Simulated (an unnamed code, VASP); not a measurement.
One calculation of TiO2, two programs

The input INCAR:

```
SYSTEM = TiO2
ALGO = Normal
EDIFF = 1E-7
ENCUT = 520
GGA = PS
ISIF = 2
ISMEAR = -1
KPAR = 2
LASPH = .True.
LCHARG = .False.
LREAL = .False.
LWAVE = .False.
NBANDS = 33
NELM = 80
PREC = Accurate
SIGMA = 0.05
```

File KPOINTS:

```
k-points
0
Gamma
  10 10 10
  0 0 0
```

Contents of POSCAR:

```
TiO2
1.0
   -1.8921000000      1.8921000000      4.7573000000
    1.8921000000     -1.8921000000      4.7573000000
    1.8921000000      1.8921000000     -4.7573000000
Ti O
2 4
Direct
    0.7492480000      0.2497380000      0.4942780000
    0.0029960000     -0.0032250000      0.0002190000
    0.7826300000      0.7950910000     -0.0026270000
    0.5414520000      0.0397660000      0.5011680000
    0.9502900000      0.4498680000      0.4760920000
    0.2155060000      0.2096870000      0.0055930000
```

File input.yaml:

```yaml
crystal:
  lattice:
    - [-1.8921, 1.8921, 4.7573]
    - [1.8921, -1.8921, 4.7573]
    - [1.8921, 1.8921, -4.7573]
  atoms:
    - { symbol: Ti, position: [0.749248, 0.249738, 0.494278] }
    - { symbol: Ti, position: [0.002996, -0.003225, 0.000219] }
    - { symbol: O, position: [0.78263, 0.795091, -0.002627] }
    - { symbol: O, position: [0.541452, 0.039766, 0.501168] }
    - { symbol: O, position: [0.95029, 0.449868, 0.476092] }
    - { symbol: O, position: [0.215506, 0.209687, 0.005593] }
hamiltonian:
  xc: pbesol
  pseudopotentials: { kind: paw }
kpoints:
  mp_grid: { grid: [10, 10, 10] }
scf:
  occupations: { method: fermi_dirac, width: 0.05 }
output:
  forces: true
  stress: true
  eigenvalues: true
```

Change from the starting cell: atoms moved at random, drawn with an rms of 0.05 Å.

Alike in both runs: task single point; functional PBEsol; k mesh 10 × 10 × 10; occupations fermi-dirac, width 0.05 eV; no spin polarisation.

|  | VASP | unnamed code |
| --- | --- | --- |
| version | VASP 6.6.1 | unnamed code |
| potentials or method | VASP PAW PBE potentials, release 64 (Ti_sv, O) | unnamed-code PAW |
| plane-wave cutoff (eV) | 520 | 420 |
| valence electrons in the cell | 48 | 48 |

```csv
,VASP,unnamed code,unnamed code less VASP
gap on the k mesh at the Fermi level (eV),1.99,2.01,+0.023
least direct gap on the mesh (eV),2.38,2.40,+0.020
pressure (GPa),-1.3,-1.9,-0.67
"traceless stress, the component that is largest in VASP (GPa)",2.39,2.38,-0.011
rms of the force components (eV/Å),0.321,0.319,-0.0018
```

VASP's potentials were made for PBE, not for PBEsol. Atom by atom the forces differ by 0.014 eV/Å (rms over components).

Time and hardware:

|  | VASP | unnamed code |
| --- | --- | --- |
| wall time | not given | 97 s |
| run on | 2 cores (one MPI rank each) | 1 thread |
| processor | Intel Xeon Platinum 8488C (Sapphire Rapids) | Intel Xeon at 2.3 GHz |
| launch command | `mpirun -np 2 vasp_std > vasp.out` | `dft run input.yaml --threads 1 --pin off --max-ram 3584MiB --backend cpu --events-out ev --progress --plain --runs-dir out` |

Each run was timed once on a host shared with other jobs, which can slow it. A run may also have computed things that aren't shown. The unnamed code was a development build. These times show the scale of the cost.
